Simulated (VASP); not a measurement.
Write the native input for VASP 6.6.1 that does the following.

```yaml
Task: single point
Functional: PBE
Potentials_or_basis: VASP PAW PBE potentials, release 64 (Tm_3, I), 4f in core
Cutoff: 500 eV
k_mesh: 6 × 6 × 6
Occupations: gaussian, width 0.1 eV
Spin: no spin polarisation
Dipole_correction: no
Further_INCAR_settings: ALGO = Normal; EDIFF = 1e-06; NBANDS = 48
```

The structure of TmI4 lies in POSCAR:

```
TmI4
1.0
    3.7132846326     -8.5178716908      0.0000000000
    3.7132846326      8.5178716908      0.0000000000
    0.0000000000      0.0000000000      7.0123401420
Tm I
2 8
Direct
    0.5000000000      0.5000000000      0.0000000000
    0.0000000000      0.0000000000      0.5000000000
    0.8946643979      0.6837839583      0.1558574549
    0.1053356021      0.3162160417      0.1558574549
    0.1837839583      0.3946643979      0.6558574549
    0.8162160417      0.6053356021      0.6558574549
    0.3946643979      0.1837839583      0.3441425451
    0.6053356021      0.8162160417      0.3441425451
    0.3162160417      0.1053356021      0.8441425451
    0.6837839583      0.8946643979      0.8441425451
```

The cell was generated, and may not be a known phase.

These files were run (other wordings do the same):

INCAR

```
SYSTEM = TmI4
PREC = Accurate
ENCUT = 500
EDIFF = 1E-6
ISMEAR = 0
SIGMA = 0.1
LREAL = .False.
LASPH = .True.
NELM = 200
ALGO = Normal
ISIF = 2
LWAVE = .False.
LCHARG = .True.
GGA = PE
LELF = .True.
LVHAR = .True.
NBANDS = 48
GGA_COMPAT = .False.
LMAXMIX = 6
```

KPOINTS

```
regular mesh
0
Gamma
  6 6 6
  0 0 0
```

Potentials or basis: VASP PAW PBE potentials, release 64 (Tm_3, I), 4f in core.

Run with:

```sh
$ cat potpaw_PBE.64/Tm_3/POTCAR potpaw_PBE.64/I/POTCAR > POTCAR
$ mpirun -np 1 vasp_std > vasp.out
```

Results of the run:

| Quantity | Value |
| --- | --- |
| Pressure | 0.1 GPa |
| Largest force | 0.021 eV/Å |
| Band gap on the k mesh | zero (bands 37 and 38 overlap by 1.18 eV) |

Caveat: spin-orbit coupling is left out, which moves the levels of the heavy elements; the 4f electrons are frozen in the core, so they carry no moment and show no levels; the run has no spin polarisation.

It took 15 min on 1 thread of Intel(R) Xeon(R) 6975P-C (Granite Rapids), on a shared host, peak memory 1.1 GiB.
